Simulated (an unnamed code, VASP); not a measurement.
Yb in VASP and in the unnamed code

The input POSCAR:

```
Yb
1.0
    0.0000000000      2.6096620394      2.6096620394
    2.6096620394      0.0000000000      2.6096620394
    2.6096620394      2.6096620394      0.0000000000
Yb
1
Direct
    0.0000000000      0.0000000000      0.0000000000
```

INCAR.step1

```
  PREC = Accurate
  ENCUT = 520
  ISMEAR = 1
  SIGMA = 0.2
  LREAL = F
  LASPH = T
  NELM = 100
  NBANDS = 18
  GGA = PE
  ALGO = Normal
  EDIFF = 1E-4
  LWAVE = T
  LCHARG = F
```

Contents of INCAR.step2:

```
  PREC = Accurate
  ENCUT = 520
  EDIFF = 1E-6
  ISMEAR = 1
  SIGMA = 0.2
  LREAL = F
  LASPH = T
  NELM = 100
  ALGO = Normal
  ISIF = 2
  LWAVE = F
  LCHARG = F
  METAGGA = R2SCAN
  LMIXTAU = T
  NBANDS = 18
  ISTART = 1
```

KPOINTS

```
regular mesh
0
Gamma
  10 10 10
```

Input for the unnamed code:

```yaml
crystal:
  lattice:
    - [0.0, 2.6096620394, 2.6096620394]
    - [2.6096620394, 0.0, 2.6096620394]
    - [2.6096620394, 2.6096620394, 0.0]
  atoms:
    - { symbol: Yb, position: [0.0, 0.0, 0.0] }
hamiltonian:
  xc: r2scan
  pseudopotentials:
    kind: paw
    paw:
      Yb: "pseudopotentials/Yb.paw"
basis:
  ecutwfc: 500
  fft_grid_basis: typed
kpoints:
  mp_grid: { grid: [10, 10, 10], shift: [0, 0, 0] }
magnetization:
  spin_polarized: false
scf:
  occupations: { method: cold, width: 0.2 }
  lower_state_search: "off"
output:
  stress: true
```

Alike in both runs: task single point; functional r2SCAN; k mesh 10 × 10 × 10; no spin polarisation.

|  | VASP | unnamed code |
| --- | --- | --- |
| version | VASP 6.6.1 | unnamed code |
| potentials or method | VASP PAW PBE potentials, release 64 (Yb) | plane waves (500 eV) with PAW, scalar-relativistic |
| plane-wave cutoff (eV) | 520 | 500 |
| occupations | methfessel-paxton of order 1, width 0.2 eV | cold, width 0.2 eV |
| valence electrons in the cell | 24 | 24 |

```tsv
	VASP	unnamed code	unnamed code less VASP
pressure (GPa)	-0.8	-0.8	+0.04
```

VASP's potentials were made for PBE, not for r2SCAN. The unnamed code's warnings: rising crossing taken.

Spin-orbit coupling is off throughout.

Cost of the runs:

|  | VASP | unnamed code |
| --- | --- | --- |
| wall time | not given | 5 s |
| run on | 1 core | 2 threads |
| processor | AMD EPYC 7R43 (Zen 3) | Arm Neoverse V2 |
| launch command | `mpirun -np 1 vasp_std > vasp.out` | `dft run input.yaml --threads 2 --pin off --max-ram 5120MiB --backend cpu --events-out ev --progress --plain --runs-dir out` |

Each run was timed once on a host shared with other jobs, which can slow it. A run may also have computed things that aren't shown. The unnamed code was a development build.
